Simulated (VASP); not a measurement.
# Al2O3 (P2_1/m) in VASP: notebook, part 2 of 2

VASP 6.6.1. The steps go on from the part before.

### Step 3. Electric field gradients, PBE

INCAR

```
SYSTEM = Al2O3
PREC = Accurate
ENCUT = 520
EDIFF = 1E-8
ISMEAR = -1
SIGMA = 0.02
LREAL = Auto
LASPH = .True.
NELM = 100
ALGO = Normal
ISIF = 2
LWAVE = .False.
LCHARG = .False.
GGA = PE
LEFG = .True.
NBANDS = 93
```

KPOINTS

```
Automatic mesh
0
Gamma
  4 8 2
  0 0 0
```

POSCAR

```
Al2O3
1.0
    7.1144380000      0.0000000000      0.0000000000
    0.0000000000      2.9137090000      0.0000000000
   -3.0850460000      0.0000000000     13.4941800000
Al O
12 18
Direct
    0.1739020000      0.7500000000      0.0278440000
    0.5617300000      0.7500000000      0.1127430000
    0.1976210000      0.2500000000      0.2127330000
    0.8131700000      0.2500000000      0.2976120000
    0.5333400000      0.7500000000      0.4122660000
    0.1513360000      0.7500000000      0.3975700000
    0.8486640000      0.2500000000      0.6024300000
    0.4666600000      0.2500000000      0.5877340000
    0.1868300000      0.7500000000      0.7023880000
    0.8023790000      0.7500000000      0.7872670000
    0.4382700000      0.2500000000      0.8872570000
    0.8260980000      0.2500000000      0.9721560000
    0.3421000000      0.2500000000      0.0020840000
    0.6853030000      0.2500000000      0.1677770000
    0.0410290000      0.2500000000      0.0776500000
    0.3329540000      0.7500000000      0.1603020000
    0.6948710000      0.7500000000      0.3298450000
    0.0545820000      0.7500000000      0.2567980000
    0.3577630000      0.2500000000      0.3450080000
    0.0132620000      0.2500000000      0.4067730000
    0.6460960000      0.2500000000      0.4956160000
    0.3539040000      0.7500000000      0.5043840000
    0.9867380000      0.7500000000      0.5932270000
    0.6422370000      0.7500000000      0.6549920000
    0.9454180000      0.2500000000      0.7432020000
    0.3051290000      0.2500000000      0.6701550000
    0.6670460000      0.2500000000      0.8396980000
    0.9589710000      0.7500000000      0.9223500000
    0.3146970000      0.7500000000      0.8322230000
    0.6579000000      0.7500000000      0.9979160000
```

Potentials or basis: VASP PAW PBE potentials, release 64 (Al, O).

Launch:

```
$ cat potpaw_PBE.64/Al/POTCAR potpaw_PBE.64/O/POTCAR > POTCAR
$ mpirun -np 1 vasp_std > vasp.out
```

OUTCAR:

```text
SYSTEM = Al2O3
   PREC = Accurate
   ENCUT = 520
   EDIFF = 1E-8
   ISMEAR = -1
   LREAL = Auto
   LASPH = .True.
   NELM = 100
   ISIF = 2
   GGA = PE

 ion  position               nearest neighbor table
   1  0.174  0.750  0.028-  28 1.86  16 1.93  15 1.94  15 1.94  13 1.97  13 1.97   2 2.75  12 2.83
                            12 2.83   3 2.92   3 2.92  11 3.33  11 3.33
   2  0.562  0.750  0.113-  14 1.78  14 1.78  30 1.87  16 1.89  13 2.42  13 2.42   1 2.75   4 3.14
                             4 3.14  12 3.33  12 3.33
   3  0.198  0.250  0.213-  19 1.93  18 1.95  18 1.95  15 1.95  16 1.97  16 1.97   1 2.92   1 2.92
                             6 3.03   6 3.03   4 3.21
   4  0.813  0.250  0.298-  17 1.79  17 1.79  14 1.82  20 1.83  18 2.41  18 2.41   6 2.89   6 2.89
                             2 3.14   2 3.14   5 3.16   5 3.16   3 3.21
   5  0.533  0.750  0.412-  17 1.79  21 1.92  21 1.92  22 2.00  19 2.01  19 2.01   6 2.68   8 2.96
                             8 2.96   4 3.16   4 3.16
   6  0.151  0.750  0.398-  20 1.78  20 1.78  22 1.82  18 1.92  19 2.30  19 2.30   5 2.68   4 2.89
                             4 2.89   3 3.03   3 3.03
   7  0.849  0.250  0.602-  23 1.78  23 1.78  21 1.82  25 1.92  24 2.30  24 2.30   8 2.68   9 2.89
                             9 2.89  10 3.03  10 3.03
   8  0.467  0.250  0.588-  26 1.79  22 1.92  22 1.92  21 2.00  24 2.01  24 2.01   7 2.68   5 2.96
                             5 2.96   9 3.16   9 3.16
   9  0.187  0.750  0.702-  26 1.79  26 1.79  29 1.82  23 1.83  25 2.41  25 2.41   7 2.89   7 2.89
[... 2431 lines left out ...]
 ion       V_xx      V_yy      V_zz      V_xy      V_xz      V_yz
---------------------------------------------------------------------
   1      -0.945     0.504     0.441    -0.000   -14.115    -0.000
   2       1.513   -14.338    12.825     0.000    16.282     0.000
   3       8.302    -2.370    -5.932    -0.000     0.123    -0.000
   4      18.886    -6.081   -12.805    -0.000   -27.618    -0.000
   5      -6.662     6.372     0.290     0.000    16.384    -0.000
   6      13.791   -18.263     4.473    -0.000   -22.500    -0.000
[... 22 lines left out ...]
  29     -23.386    17.726     5.660     0.000    49.909    -0.000
  30       1.721    18.337   -20.058     0.000    -6.692    -0.000
---------------------------------------------------------------------

 Electric field gradients after diagonalization (V/A^2)
 (convention: |V_zz| > |V_xx| > |V_yy|)
----------------------------------------------------------------------
 ion       V_xx      V_yy      V_zz     asymmetry (V_yy - V_xx)/ V_zz
----------------------------------------------------------------------
   1      13.880     0.504   -14.384       0.930
   2     -14.338   -10.067    24.405       0.175
   3      -5.934    -2.370     8.303       0.429
   4     -28.800    -6.081    34.881       0.651
   5      13.563     6.372   -19.934       0.361
   6     -18.263   -13.845    32.109       0.138
[... 22 lines left out ...]
  29      43.116    17.726   -60.842       0.417
  30      18.337     3.613   -21.950       0.671
----------------------------------------------------------------------

           NMR quadrupolar parameters

 Cq : quadrupolar parameter    Cq=e*Q*V_zz/h
 eta: asymmetry parameters     (V_yy - V_xx)/ V_zz
 Q  : nuclear electric quadrupole moment in mb (millibarn)
----------------------------------------------------------------------
 ion       Cq(MHz)       eta       Q (mb)
----------------------------------------------------------------------
   1      -0.035       0.930       1.000
   2       0.059       0.175       1.000
   3       0.020       0.429       1.000
   4       0.084       0.651       1.000
   5      -0.048       0.361       1.000
   6       0.078       0.138       1.000
[... 22 lines left out ...]
  29      -0.147       0.417       1.000
  30      -0.053       0.671       1.000
----------------------------------------------------------------------
```

stdout:

```text
POSCAR found type information on POSCAR AlO
 POSCAR found :  2 types and      30 ions
 scaLAPACK will be used
 LDA part: xc-table for (Slater+PW92), standard interpolation
 POSCAR, INCAR and KPOINTS ok, starting setup
 FFT: planning ... GRIDC
 FFT: planning ... GRID_SOFT
 FFT: planning ... GRID
 WAVECAR not read
 entering main loop
ion   1

ion   2

ion   3

ion   4

ion   5

ion   6

ion   7

ion   8

ion   9

ion  10

ion  11

ion  12

ion  13

ion  14

ion  15

ion  16

ion  17

ion  18

ion  19

ion  20

ion  21

ion  22

ion  23

ion  24

ion  25

ion  26

ion  27

ion  28

ion  29

ion  30
```

It took 18 min on 1 thread of AMD EPYC 9R45 (Zen 5), shared host; peak memory 0.62 GiB.

Results:

```
Free energy            : -221.7409 eV
Pressure               : 0.0 GPa
Largest force          : 0.057 eV/Å
Band gap on the k mesh : 4.67 eV, direct
```

Forces in eV/Å, atoms in the order of the input:
```
Al   0.009  0.000 -0.045
Al   0.002  0.000  0.022
Al   0.004  0.000 -0.015
Al   0.016  0.000  0.001
Al   0.035  0.000 -0.034
Al  -0.038  0.000 -0.034
Al   0.038  0.000  0.034
Al  -0.035  0.000  0.034
Al  -0.016  0.000 -0.001
Al  -0.004  0.000  0.015
Al  -0.002  0.000 -0.022
Al  -0.009  0.000  0.045
O    0.006  0.000 -0.040
O    0.001  0.000 -0.008
O    0.031  0.000 -0.009
O    0.031  0.000 -0.025
O   -0.034  0.000  0.026
O    0.042  0.000  0.004
O    0.057  0.000  0.001
O    0.025  0.000  0.005
O   -0.010  0.000 -0.005
O    0.010  0.000  0.005
O   -0.025  0.000 -0.005
O   -0.057  0.000 -0.001
O   -0.042  0.000 -0.004
O    0.034  0.000 -0.026
O   -0.031  0.000  0.025
O   -0.031  0.000  0.009
O   -0.001  0.000  0.008
O   -0.006  0.000  0.040
```

Electric field gradients, principal values (V/Å²):
| atom | least | middle | greatest (by size) |
| --- | --- | --- | --- |
| 1 Al | 0.504 | 13.880 | -14.384 |
| 2 Al | -10.067 | -14.338 | 24.405 |
| 3 Al | -2.370 | -5.934 | 8.303 |
| 4 Al | -6.081 | -28.800 | 34.881 |
| 5 Al | 6.372 | 13.563 | -19.934 |
| 6 Al | -13.845 | -18.263 | 32.109 |
| 7 Al | -13.845 | -18.263 | 32.109 |
| 8 Al | 6.372 | 13.563 | -19.934 |
| 9 Al | -6.081 | -28.800 | 34.881 |
| 10 Al | -2.370 | -5.934 | 8.303 |
| 11 Al | -10.067 | -14.338 | 24.405 |
| 12 Al | 0.504 | 13.880 | -14.384 |
| 13 O | 3.613 | 18.337 | -21.950 |
| 14 O | 17.726 | 43.116 | -60.842 |
| 15 O | -6.267 | -20.042 | 26.309 |
| 16 O | -9.344 | -25.898 | 35.243 |
| 17 O | 17.955 | 47.094 | -65.048 |
| 18 O | 14.728 | 15.675 | -30.403 |
| 19 O | 10.107 | 24.303 | -34.410 |
| 20 O | 16.050 | 24.678 | -40.728 |
| 21 O | -4.360 | -24.051 | 28.411 |
| 22 O | -4.360 | -24.051 | 28.411 |
| 23 O | 16.050 | 24.678 | -40.728 |
| 24 O | 10.107 | 24.303 | -34.410 |
| 25 O | 14.728 | 15.675 | -30.403 |
| 26 O | 17.955 | 47.094 | -65.048 |
| 27 O | -9.344 | -25.898 | 35.243 |
| 28 O | -6.267 | -20.042 | 26.309 |
| 29 O | 17.726 | 43.116 | -60.842 |
| 30 O | 3.613 | 18.337 | -21.950 |

Caveat: without QUAD_EFG the Cq values of the log hold for a quadrupole moment of 1 mb, not for the nuclei. PBE gaps usually lie below the measured ones, often by a third to a half.
